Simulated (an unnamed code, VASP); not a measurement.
## Co: VASP beside the unnamed code

INCAR

```
SYSTEM = Co
  PREC = Accurate
  ENCUT = 600
  EDIFF = 1E-6
  ISMEAR = -1
  SIGMA = 0.05
  LREAL = .False.
  LASPH = .True.
  NELM = 200
  ALGO = Normal
  ISIF = 2
  LWAVE = .False.
  LCHARG = .False.
  ISPIN = 2
  MAGMOM = -1.666 -1.666
  LORBIT = 11
  LMAXMIX = 4
  GGA = PE
  NBANDS = 20
  GGA_COMPAT = .False.
```

Contents of KPOINTS:

```
Automatic mesh
0
Gamma
  14 14 10
  0 0 0
```

File POSCAR:

```
Co
1.0
    2.4752353305      0.0000000000      0.0000000000
    0.0000000000      2.4752353305      0.0000000000
    0.0000000000      0.0000000000      3.4987418223
Co
2
Direct
    0.0000000000      0.0000000000      0.0000000000
    0.5000000000      0.5000000000      0.5000000000
```

Input for the unnamed code:

```yaml
crystal:
  lattice:
    - [2.4752353305, 0.0, 0.0]
    - [0.0, 2.4752353305, 0.0]
    - [0.0, 0.0, 3.4987418223]
  atoms:
    - { symbol: Co, position: [0.0, 0.0, 0.0], spin: -1.666 }
    - { symbol: Co, position: [0.5, 0.5, 0.5], spin: -1.666 }
hamiltonian:
  xc: pbe
  pseudopotentials:
    kind: paw
    paw:
      Co: "pseudopotentials/Co.paw"
basis:
  ecutwfc: 420
  fft_grid_basis: typed
kpoints:
  mp_grid: { grid: [14, 14, 10], shift: [0, 0, 0] }
magnetization:
  spin_polarized: true
scf:
  occupations: { method: fermi_dirac, width: 0.05 }
  lower_state_search: "off"
output:
  stress: true
  write_density: true
  write_potential: true
  elf: true
  volumetric_format: npy
```

Alike in both runs: task single point; functional PBE; k mesh 14 × 14 × 10; occupations fermi-dirac, width 0.05 eV; collinear spin.

|  | VASP | unnamed code |
| --- | --- | --- |
| version | VASP 6.6.1 | unnamed code |
| potentials or method | VASP PAW PBE potentials, release 64 (Co) | plane waves (420 eV) with PAW, scalar-relativistic |
| plane-wave cutoff (eV) | 600 | 420 |
| valence electrons in the cell | 18 | 34 |

The unnamed code gave:

```
pressure (GPa)                                                : 3.9
net moment per atom (μB)                                      : 1.63
size of the moment on the site where the two differ most (μB) : 1.70
```

**Question.** Which values does VASP return?

**Answer.** Pressure (GPa): 3.0; net moment per atom (μB): 1.62; size of the moment on the site where the two differ most (μB): 1.64.

Site moments also hang on the region over which each program counts them. With one functional, cell and mesh, what is left measures potentials, basis and numerics. VASP's potentials hold 18 valence electrons a cell and the unnamed code's 34, so a difference there can come from the potentials and not from the codes.

Cost of the runs:

- unnamed code: 29 s of wall time on 1 thread of an Intel Xeon Platinum 8259CL (Skylake/Cascade Lake), started by `dft run input.yaml --threads 1 --pin off --max-ram 3584MiB --backend cpu --events-out ev --progress --plain --runs-dir out`.

Each time is that of a single run on a host shared with other jobs, which can slow it. A run may also have computed things that aren't shown. The unnamed code was a development build.
